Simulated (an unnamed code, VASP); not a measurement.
# Two plane-wave programs on Sc3Al

```
Sc Al
1.0
     4.42690    0.00000    0.00000
     0.00000    4.42690    0.00000
     0.00000    0.00000    4.42690
Sc Al
3 1
Cartesian
  2.2135 0.0000 2.2135
  0.0000 2.2135 2.2135
  2.2135 2.2135 0.0000
  0.0000 0.0000 0.0000
```

Alike in both runs: task single point; functional r2SCAN; k mesh 10 × 10 × 10; occupations gaussian, width 0.1 eV; no spin polarisation.

```csv
,VASP,unnamed code
version,VASP 6.6.1,unnamed code
potentials or method,"VASP PAW PBE potentials, release 64 (Sc_sv, Al)","scalar-relativistic, plane waves, PAW"
plane-wave cutoff (eV),520,500
valence electrons in the cell,36,36
```

The unnamed code gave:

* gap on the k mesh at the Fermi level (eV): none
* pressure (GPa): 0.0

Problem. Estimate VASP's values.

Solution. gap on the k mesh at the Fermi level (eV): none; pressure (GPa): 0.2.

VASP's potentials were made for PBE, not for r2SCAN. A gap of «none» marks a metal or a gap that the smearing closes.

Cost of the runs:

|  | VASP | unnamed code |
| --- | --- | --- |
| wall time | not given | 159 s |
| run on | 1 core | 1 thread |
| processor | Intel Xeon 8259CL | AMD EPYC 7571 |
| launch command | `mpirun -np 1 vasp_std > vasp.out` | `dft run input.yaml --threads 1 --pin off --max-ram 2560MiB --backend cpu --events-out ev --progress --plain --runs-dir out` |

Each time is that of a single run on a host shared with other jobs, which can slow it. A run may also have computed things that aren't shown. The unnamed code was a development build. These times show the scale of the cost.
